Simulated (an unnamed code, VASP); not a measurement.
## One calculation of La, two programs

```
La
1.0
     0.00000    3.69654    3.69654
     3.69654    0.00000    3.69654
     3.69654    3.69654    0.00000
La
2
Direct
  0.12500 0.12500 0.12500
  0.87500 0.87500 0.87500
```

Alike in both runs: task relaxation of cell and atoms; functional PBE; k mesh 8 × 8 × 8; occupations fermi-dirac, width 0.1 eV; no spin polarisation.

|  | VASP | unnamed code |
| --- | --- | --- |
| version | VASP 6.6.1 | unnamed code |
| potentials or method | VASP PAW PBE potentials, release 64 (La), cutoff 600 eV | plane waves (420 eV) with PAW, scalar-relativistic |
| valence electrons in the cell | 22 | 22 |

```tsv
	VASP	unnamed code	unnamed code less VASP
relaxed volume (Å³/atom)	37.35	37.38	+0.028
relaxed length of the cell vector where the two differ most in proportion (Å)	4.727	4.728	+0.0012
```

Spin-orbit coupling is off throughout. Noted on VASP's run: the volume moved by over 15 %.
